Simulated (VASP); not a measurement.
# AlAs (Imm2) in VASP: a series of runs

AlAs is run at these levels: PBEsol; tasks: relaxation of the atoms.

All numbers are computed with VASP 6.6.1; they aren't measurements. Logs are shortened: lines on timing, memory, paths and dates and some standing lists are left out, and cuts for length are marked.

**1. The cell of the first run**

The structure is orthorhombic, space group Imm2 (No. 44). The conventional cell has a = 4.011 Å, b = 4.053 Å, c = 5.647 Å, α = 90.00°, β = 90.00°, γ = 90.00°. Al (site symmetry mm2) has 4 As at 2.46 Å within 3.2 Å. As (site symmetry mm2) has 4 Al at 2.46 Å within 3.2 Å.

**2. Relaxation of the atoms, PBEsol (strained cell)**

INCAR

```
SYSTEM = AlAs
PREC = Accurate
ENCUT = 450
EDIFF = 1E-7
ISMEAR = 0
SIGMA = 0.02
LREAL = .FALSE.
LASPH = .TRUE.
NELM = 120
ALGO = Normal
ISIF = 2
LWAVE = .FALSE.
LCHARG = .FALSE.
GGA = PS
IBRION = 2
NSW = 60
EDIFFG = -0.002
GGA_COMPAT = .FALSE.
NELMIN = 4
```

KPOINTS

```
regular mesh
0
G
  8 8 8
  0 0 0
```

POSCAR

```
AlAs
1.0
    0.0148393254      2.8508326863      2.8236353096
    2.8508326863      0.0148393254      2.8236353096
    2.8656720117      2.8656720117      0.0000000000
Al As
1 1
Direct
    0.0008685366      0.0008685366     -0.0008685366
    0.2491314634      0.2491314634      0.2508685366
```

Potentials or basis: VASP PAW PBE potentials, release 64 (Al, As).

Started as:

```bash
> cat potpaw_PBE.64/Al/POTCAR potpaw_PBE.64/As/POTCAR > POTCAR
> mpirun -np 1 vasp_std > vasp.out
```

OUTCAR:

```text
SYSTEM = AlAs
   PREC = Accurate
   ENCUT = 450
   EDIFF = 1E-7
   ISMEAR = 0
   LREAL = .FALSE.
   LASPH = .TRUE.
   NELM = 120
   ISIF = 2
   GGA = PS
   IBRION = 2
   NSW = 60
   EDIFFG = -0.002
   NELMIN = 4

 ion  position               nearest neighbor table
   1  0.001  0.001  0.999-   2 2.46   2 2.46   2 2.46   2 2.46
   2  0.249  0.249  0.251-   1 2.46   1 2.46   1 2.46   1 2.46

  LATTYP: Found a body centered orthorhombic cell.
 ALAT       =     4.0107002738
 B/A-ratio  =     1.0104649930
 C/A-ratio  =     1.4080510219

  Lattice vectors:

 A1 = (   2.8508326863,   0.0148393254,  -2.8236353096)
 A2 = (  -2.8508326863,  -0.0148393254,  -2.8236353096)
 A3 = (   0.0148393254,   2.8508326863,   2.8236353096)

Analysis of symmetry for initial positions (statically):
=====================================================================
 Subroutine PRICEL returns:
 Original cell was already a primitive cell.

 Routine SETGRP: Setting up the symmetry group for a
 body centered orthorhombic supercell.

 Subroutine GETGRP returns: Found  4 space group operations
 (whereof  4 operations were pure point group operations)
 out of a pool of  8 trial point group operations.

The static configuration has the point symmetry C_2v.

Analysis of symmetry for dynamics (positions and initial velocities):
=====================================================================
 Subroutine PRICEL returns:
 Original cell was already a primitive cell.

 Routine SETGRP: Setting up the symmetry group for a
 body centered orthorhombic supercell.

 Subroutine GETGRP returns: Found  4 space group operations
 (whereof  4 operations were pure point group operations)
 out of a pool of  8 trial point group operations.

The dynamic configuration has the point symmetry C_2v.

 Subroutine INISYM returns: Found  4 space group operations
 (whereof  4 operations are pure point group operations),
 and found     1 'primitive' translations

----------------------------------------------------------------------------------------

[... 148 lines left out ...]
  -------------------------------------------------------------------------------------
  Total       -0.0695020     -0.0695020      0.0723047     -0.1452622      0.0000000      0.0000000
  in kB       -2.4262600     -2.4262600      2.5241012     -5.0709903      0.0000000      0.0000000
  external PRESSURE =      -0.7761396 kB  Pullay stress =       0.0000000 kB

 VOLUME and BASIS-vectors are now :
 -----------------------------------------------------------------------------
  energy-cutoff  :      450.00
  volume of cell :       45.90
      direct lattice vectors                 reciprocal lattice vectors
     0.014839325  2.850832686  2.823635310    -0.176305067  0.176305067  0.177076692
     2.850832686  0.014839325  2.823635310     0.176305067 -0.176305067  0.177076692
     2.865672012  2.865672012  0.000000000     0.174479144  0.174479144 -0.177076692

 POSITION                                       TOTAL-FORCE (eV/Angst)
 -----------------------------------------------------------------------------------
      2.86567      2.86567      0.00490         0.000000      0.000000     -0.007074
      1.43284      1.43284      1.40691        -0.000000     -0.000000      0.007074
 -----------------------------------------------------------------------------------
    total drift:                                0.000000      0.000000     -0.000007

  FREE ENERGIE OF THE ION-ELECTRON SYSTEM (eV)
  ---------------------------------------------------
  free  energy   TOTEN  =       -10.0634014778 eV

  energy  without entropy=      -10.0634014778  energy(sigma->0) =      -10.06340148

--------------------------------------- Ionic step        2  -------------------------------------------

 number of electron       8.0000000 magnetization

 Free energy of the ion-electron system (eV)
  ---------------------------------------------------
  ext. energy  EPLUGINS =         0.00000000
  ---------------------------------------------------
  free energy    TOTEN  =       -10.06340424 eV

  energy without entropy =      -10.06340424  energy(sigma->0) =      -10.06340424

 E-fermi :   3.8261     XC(G=0):  -9.1497

 val. band max:        3.7311815892   @ k =   0.0000   0.0000   0.0000
 cond. band min:       5.0043020430   @ k =   0.5000   0.5000   0.0000
 fundamental gap:      1.2731204538
 Fermi energy:         3.8261305315

 k-point     1 :       0.0000    0.0000    0.0000
  band No.  band energies     occupation
      1      -8.1189      2.00000
      2       3.6438      2.00000
      3       3.7296      2.00000
      4       3.7312      2.00000
      5       5.5838      0.00000
      6       7.8921      0.00000
      7       7.9383      0.00000
      8       8.0074      0.00000
[... 243 lines left out ...]
 k-point    24 :       0.2500    0.0000    0.1250
  band No.  band energies     occupation
      1      -7.5832      2.00000
      2       0.8269      2.00000
      3       2.8042      2.00000
      4       2.8699      2.00000
      5       6.9534      0.00000
      6       7.6982      0.00000
      7       9.2296      0.00000
      8       9.3576      0.00000

 [... further k-points ...]
[... 5 lines left out ...]
  --------------------------------------------------------------------------------------
  -------------------------------------------------------------------------------------
  Total       -0.0689926     -0.0689926      0.0729497     -0.1506506      0.0000000      0.0000000
  in kB       -2.4084777     -2.4084777      2.5466181     -5.2590957      0.0000000      0.0000000
  external PRESSURE =      -0.7567791 kB  Pullay stress =       0.0000000 kB

 VOLUME and BASIS-vectors are now :
 -----------------------------------------------------------------------------
  energy-cutoff  :      450.00
  volume of cell :       45.90
      direct lattice vectors                 reciprocal lattice vectors
     0.014839325  2.850832686  2.823635310    -0.176305067  0.176305067  0.177076692
     2.850832686  0.014839325  2.823635310     0.176305067 -0.176305067  0.177076692
     2.865672012  2.865672012  0.000000000     0.174479144  0.174479144 -0.177076692

 POSITION                                       TOTAL-FORCE (eV/Angst)
 -----------------------------------------------------------------------------------
      2.86567      2.86567      0.00456         0.000000      0.000000     -0.000898
      1.43284      1.43284      1.40725        -0.000000     -0.000000      0.000898
 -----------------------------------------------------------------------------------
    total drift:                                0.000000      0.000000      0.000000

  FREE ENERGIE OF THE ION-ELECTRON SYSTEM (eV)
  ---------------------------------------------------
  free  energy   TOTEN  =       -10.0634042361 eV

  energy  without entropy=      -10.0634042361  energy(sigma->0) =      -10.06340424

 reached required accuracy - stopping structural energy minimisation
```

OSZICAR:

```text
N       E                     dE             d eps       ncg     rms          rms(c)
DAV:   1     0.110080943874E+02    0.11008E+02   -0.27846E+03  1528   0.651E+02
DAV:   2    -0.985155881237E+01   -0.20860E+02   -0.20301E+02  2120   0.834E+01
DAV:   3    -0.103263036121E+02   -0.47474E+00   -0.47474E+00  1824   0.170E+01
DAV:   4    -0.103285711313E+02   -0.22675E-02   -0.22675E-02  2464   0.133E+00
DAV:   5    -0.103285774752E+02   -0.63439E-05   -0.63439E-05  1872   0.520E-02    0.324E+00
DAV:   6    -0.101114107408E+02    0.21717E+00   -0.42018E-01  1704   0.290E+00    0.184E+00
DAV:   7    -0.100651597891E+02    0.46251E-01   -0.18664E-01  1992   0.206E+00    0.659E-01
DAV:   8    -0.100633007361E+02    0.18591E-02   -0.97674E-03  1568   0.592E-01    0.922E-02
DAV:   9    -0.100633490213E+02   -0.48285E-04   -0.32480E-04  2224   0.136E-01    0.508E-02
DAV:  10    -0.100634000665E+02   -0.51045E-04   -0.59588E-05  1840   0.552E-02    0.599E-03
DAV:  11    -0.100634015367E+02   -0.14702E-05   -0.76416E-06  2008   0.151E-02    0.326E-03
DAV:  12    -0.100634014628E+02    0.73950E-07   -0.12541E-06  1904   0.622E-03    0.145E-03
DAV:  13    -0.100634014778E+02   -0.15049E-07   -0.37941E-08  1088   0.144E-03
   1 F= -.10063401E+02 E0= -.10063401E+02  d E =-.100634E+02
       N       E                     dE             d eps       ncg     rms          rms(c)
DAV:   1    -0.100634039789E+02   -0.25161E-05   -0.88289E-05  1752   0.622E-02    0.210E-03
DAV:   2    -0.100634042508E+02   -0.27192E-06   -0.30149E-06  2136   0.132E-02    0.962E-04
DAV:   3    -0.100634042366E+02    0.14187E-07   -0.40932E-08  1392   0.146E-03    0.467E-04
DAV:   4    -0.100634042361E+02    0.53473E-09   -0.16085E-08   800   0.846E-04
   2 F= -.10063404E+02 E0= -.10063404E+02  d E =-.275828E-05
```

CONTCAR:

```text
AlAs
   1.00000000000000
     0.0148393254000000    2.8508326863000000    2.8236353096000002
     2.8508326863000000    0.0148393254000000    2.8236353096000002
     2.8656720117000001    2.8656720117000001    0.0000000000000000
  Al              As
     1     1
Direct
     0.0008081019378249    0.0008081019378249    0.9991918980621751
     0.2491918980621751    0.2491918980621751    0.2508081019378249

  0.00000000E+00  0.00000000E+00  0.00000000E+00
  0.00000000E+00  0.00000000E+00  0.00000000E+00
```

It took 30 s on 1 thread of Oxide Virtual Turin-like, shared host; peak memory 0.14 GiB.

What came out:

- Free energy: -10.0634 eV
- Energy gained by relaxing: 0.0 meV/atom
- Ionic steps: 2
- Pressure after relaxing: -0.1 GPa
- Band gap on the k mesh: 1.27 eV (least direct gap 1.85 eV)

Final structure:
```cif
data_structure
_symmetry_space_group_name_H-M 'P 1'
_symmetry_Int_Tables_number 1
_cell_length_a 4.0125
_cell_length_b 4.0125
_cell_length_c 4.0527
_cell_angle_alpha 59.668
_cell_angle_beta 59.668
_cell_angle_gamma 59.970
_cell_volume 45.90
loop_
_atom_site_label
_atom_site_type_symbol
_atom_site_fract_x
_atom_site_fract_y
_atom_site_fract_z
_atom_site_occupancy
Al1 Al 0.00081 0.00081 0.99919 1
As1 As 0.24919 0.24919 0.25081 1
```

Levels at points of the mesh, in eV from the valence-band top:
```csv
k point,band 1,band 2,band 3,band 4,band 5,band 6,band 7,band 8
"(0.00, 0.00, 0.00)",-11.85,-0.09,0.00,0.00,1.85,4.16,4.21,4.28
"(0.50, 0.00, 0.00)",-10.43,-5.57,-0.93,-0.82,1.96,4.51,4.63,7.50
"(0.50, 0.50, 0.00)",-9.89,-5.39,-2.29,-2.17,1.27,2.13,10.13,10.17
"(0.00, 0.00, 0.50)",-10.47,-5.59,-0.84,-0.80,2.05,4.60,4.64,7.55
"(0.50, 0.00, 0.50)",-9.92,-5.45,-2.17,-2.17,1.32,2.22,10.06,10.25
```

Caveat: the cell differs from its parent crystal (strained cell); the PAW data sets were made with another functional, which shifts forces and pressure a little. A k mesh can miss the band edges.

**3. Relaxation of the atoms, PBEsol (strained cell)**

INCAR

```
SYSTEM = AlAs
ALGO = Normal
EDIFF = 1E-7
EDIFFG = -0.002
ENCUT = 450
GGA = PS
GGA_COMPAT = .FALSE.
IBRION = 2
ISIF = 2
ISMEAR = 0
LASPH = .TRUE.
LCHARG = .FALSE.
LREAL = .FALSE.
LWAVE = .FALSE.
NELM = 120
NELMIN = 4
NSW = 60
PREC = Accurate
SIGMA = 0.02
```

KPOINTS

```
k-points
0
G
  8 8 8
  0 0 0
```

POSCAR

```
AlAs
1.0
    0.0144556625      2.8512163492      2.8231936349
    2.8512163492      0.0144556625      2.8231936349
    2.8656720117      2.8656720117      0.0000000000
Al As
1 1
Direct
    0.0008041922      0.0008041922     -0.0008041922
    0.2491958078      0.2491958078      0.2508041922
```

Potentials or basis: VASP PAW PBE potentials, release 64 (Al, As).

Started as:

```bash
> cat potpaw_PBE.64/Al/POTCAR potpaw_PBE.64/As/POTCAR > POTCAR
> mpirun -np 1 vasp_std > vasp.out
```

OUTCAR:

```text
SYSTEM = AlAs
   EDIFF = 1E-7
   EDIFFG = -0.002
   ENCUT = 450
   GGA = PS
   IBRION = 2
   ISIF = 2
   ISMEAR = 0
   LASPH = .TRUE.
   LREAL = .FALSE.
   NELM = 120
   NELMIN = 4
   NSW = 60
   PREC = Accurate

 ion  position               nearest neighbor table
   1  0.001  0.001  0.999-   2 2.46   2 2.46   2 2.46   2 2.46
   2  0.249  0.249  0.251-   1 2.46   1 2.46   1 2.46   1 2.46

  LATTYP: Found a body centered orthorhombic cell.
 ALAT       =     4.0117854363
 B/A-ratio  =     1.0101916687
 C/A-ratio  =     1.4074499645

  Lattice vectors:
[... 492 lines left out ...]
      5       6.9529      0.00000
      6       7.6982      0.00000
      7       9.2281      0.00000
      8       9.3568      0.00000

 [... further k-points ...]
[... 5 lines left out ...]
  --------------------------------------------------------------------------------------
  -------------------------------------------------------------------------------------
  Total       -0.0728277     -0.0728277      0.0734975     -0.1471221      0.0000000      0.0000000
  in kB       -2.5420703     -2.5420703      2.5654493     -5.1353326      0.0000000      0.0000000
  external PRESSURE =      -0.8395638 kB  Pullay stress =       0.0000000 kB

 VOLUME and BASIS-vectors are now :
 -----------------------------------------------------------------------------
  energy-cutoff  :      450.00
  volume of cell :       45.90
      direct lattice vectors                 reciprocal lattice vectors
     0.014455663  2.851216349  2.823193635    -0.176257378  0.176257378  0.177104395
     2.851216349  0.014455663  2.823193635     0.176257378 -0.176257378  0.177104395
     2.865672012  2.865672012  0.000000000     0.174479144  0.174479144 -0.177104395

 POSITION                                       TOTAL-FORCE (eV/Angst)
 -----------------------------------------------------------------------------------
      2.86567      2.86567      0.00441         0.000000      0.000000     -0.000332
      1.43284      1.43284      1.40718         0.000000      0.000000      0.000332
 -----------------------------------------------------------------------------------
    total drift:                                0.000000      0.000000     -0.000005

  FREE ENERGIE OF THE ION-ELECTRON SYSTEM (eV)
  ---------------------------------------------------
  free  energy   TOTEN  =       -10.0634146652 eV

  energy  without entropy=      -10.0634146652  energy(sigma->0) =      -10.06341467

 reached required accuracy - stopping structural energy minimisation
```

OSZICAR:

```text
N       E                     dE             d eps       ncg     rms          rms(c)
DAV:   1     0.119281172784E+02    0.11928E+02   -0.28813E+03  1528   0.662E+02
DAV:   2    -0.981665592496E+01   -0.21745E+02   -0.21038E+02  2064   0.857E+01
DAV:   3    -0.103263187781E+02   -0.50966E+00   -0.50966E+00  1896   0.176E+01
DAV:   4    -0.103285482375E+02   -0.22295E-02   -0.22295E-02  2432   0.130E+00
DAV:   5    -0.103285532366E+02   -0.49992E-05   -0.49992E-05  1896   0.488E-02    0.324E+00
DAV:   6    -0.101114074809E+02    0.21715E+00   -0.42019E-01  1680   0.290E+00    0.184E+00
DAV:   7    -0.100651760040E+02    0.46231E-01   -0.18668E-01  2016   0.206E+00    0.659E-01
DAV:   8    -0.100633135173E+02    0.18625E-02   -0.97754E-03  1576   0.592E-01    0.921E-02
DAV:   9    -0.100633617471E+02   -0.48230E-04   -0.32567E-04  2144   0.136E-01    0.507E-02
DAV:  10    -0.100634128616E+02   -0.51114E-04   -0.59759E-05  1896   0.553E-02    0.599E-03
DAV:  11    -0.100634143316E+02   -0.14701E-05   -0.76004E-06  1984   0.151E-02    0.322E-03
DAV:  12    -0.100634142647E+02    0.66914E-07   -0.12418E-06  1936   0.620E-03    0.145E-03
DAV:  13    -0.100634142780E+02   -0.13284E-07   -0.37791E-08  1096   0.143E-03
   1 F= -.10063414E+02 E0= -.10063414E+02  d E =-.100634E+02
       N       E                     dE             d eps       ncg     rms          rms(c)
DAV:   1    -0.100634146281E+02   -0.36338E-06   -0.12083E-05  1760   0.230E-02    0.790E-04
DAV:   2    -0.100634146665E+02   -0.38407E-07   -0.41455E-07  2088   0.488E-03    0.365E-04
DAV:   3    -0.100634146649E+02    0.16020E-08   -0.54617E-09   800   0.554E-04    0.175E-04
DAV:   4    -0.100634146652E+02   -0.26637E-09   -0.26620E-09   760   0.357E-04
   2 F= -.10063415E+02 E0= -.10063415E+02  d E =-.387169E-06
```

Run time: 25 s. Hardware: 1 thread of Oxide Virtual Turin-like, shared host; peak memory 0.14 GiB.

What came out:

```yaml
Free_energy: -10.0634 eV
Energy_gained_by_relaxing: 0.0 meV/atom
Ionic_steps: 2
Pressure_after_relaxing: -0.1 GPa
Band_gap_on_the_k_mesh: 1.27 eV (least direct gap 1.85 eV)
```

Final structure:
```cif
data_structure
_symmetry_space_group_name_H-M 'P 1'
_symmetry_Int_Tables_number 1
_cell_length_a 4.0125
_cell_length_b 4.0125
_cell_length_c 4.0527
_cell_angle_alpha 59.668
_cell_angle_beta 59.668
_cell_angle_gamma 59.988
_cell_volume 45.90
loop_
_atom_site_label
_atom_site_type_symbol
_atom_site_fract_x
_atom_site_fract_y
_atom_site_fract_z
_atom_site_occupancy
Al1 Al 0.00078 0.00078 0.99922 1
As1 As 0.24922 0.24922 0.25078 1
```

Levels at points of the mesh, in eV from the valence-band top:
```
           k point  band 1  band 2  band 3  band 4  band 5  band 6  band 7  band 8
(0.00, 0.00, 0.00)  -11.85   -0.09    0.00    0.00    1.85    4.16    4.21    4.27
(0.50, 0.00, 0.00)  -10.44   -5.57   -0.93   -0.82    1.96    4.51    4.63    7.50
(0.50, 0.50, 0.00)   -9.89   -5.39   -2.29   -2.17    1.27    2.13   10.13   10.17
(0.00, 0.00, 0.50)  -10.47   -5.59   -0.85   -0.80    2.05    4.60    4.64    7.55
(0.50, 0.00, 0.50)   -9.92   -5.45   -2.17   -2.17    1.32    2.22   10.06   10.25
```

Caveat: the cell differs from its parent crystal (strained cell); the PAW data sets were made with another functional, which shifts forces and pressure a little.
